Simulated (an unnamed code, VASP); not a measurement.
**Two plane-wave programs on HfO2**

```
CELL_PARAMETERS angstrom
5.05980 0.00000 0.00000
0.00000 10.01720 0.00000
0.00000 0.00000 5.22760
ATOMIC_POSITIONS crystal
Hf 0.74514 0.88454 0.96487
Hf 0.24514 0.61546 0.03513
Hf 0.25486 0.38454 0.53513
Hf 0.75486 0.11546 0.46487
Hf 0.25486 0.11546 0.03513
Hf 0.75486 0.38454 0.96487
Hf 0.74514 0.61546 0.46487
Hf 0.24514 0.88454 0.53513
O 0.87050 0.79075 0.62401
O 0.37050 0.70925 0.37599
O 0.12950 0.29075 0.87599
O 0.62950 0.20925 0.12401
O 0.12950 0.20925 0.37599
O 0.62950 0.29075 0.62401
O 0.87050 0.70925 0.12401
O 0.37050 0.79075 0.87599
O 0.50288 0.97644 0.26172
O 0.00288 0.52356 0.73828
O 0.49712 0.47644 0.23828
O 0.99712 0.02356 0.76172
O 0.49712 0.02356 0.73828
O 0.99712 0.47644 0.26172
O 0.50288 0.52356 0.76172
O 0.00288 0.97644 0.23828
```

Alike in both runs: functional PBE; k mesh 4 × 2 × 4; occupations fermi-dirac, width 0.02 eV; no spin polarisation.

The unnamed code relaxed the structure, and its values are those at the end. VASP's run is a single point on that final structure, the one shown.

```csv
,VASP,unnamed code
version,VASP 6.6.1,unnamed code
potentials or method,"VASP PAW PBE potentials, release 64 (Hf_pv, O)","plane-wave PAW, scalar-relativistic"
plane-wave cutoff (eV),600,420
valence electrons in the cell,176,304
```

VASP gave:

```
gap on the k mesh at the Fermi level (eV) : 4.33
pressure (GPa)                            : 2.0
rms of the force components (eV/Å)        : 0.024
```

Q: What did the unnamed code give for the same quantities?

A: gap on the k mesh at the Fermi level (eV): 4.37; pressure (GPa): 5.6; rms of the force components (eV/Å): 0.004.

The functional is the same, so the differences come from potentials, cutoffs and numerics. VASP's potentials hold 176 valence electrons a cell and the unnamed code's 304, so a difference there can come from the potentials and not from the codes. The unnamed code's warnings: stress scf threshold loose.

Spin-orbit coupling is off throughout.

Cost of the runs:

|  | unnamed code | VASP |
| --- | --- | --- |
| wall time | 5.6 min | not given |
| run on | 1 thread | 1 core |
| processor | Intel Xeon Platinum 8259CL (Skylake/Cascade Lake) | Intel Xeon Platinum 8488C (Sapphire Rapids) |
| launch command | `dft run input.yaml --threads 1 --pin off --max-ram 3072MiB --backend cpu --events-out ev --progress --plain --runs-dir out` | `mpirun -np 1 vasp_std > vasp.out` |

Each run was timed once on a shared host, so it is rough. The unnamed code's time covers its whole relaxation, of 6 steps. The unnamed code was a development build. These times show the scale of the cost.
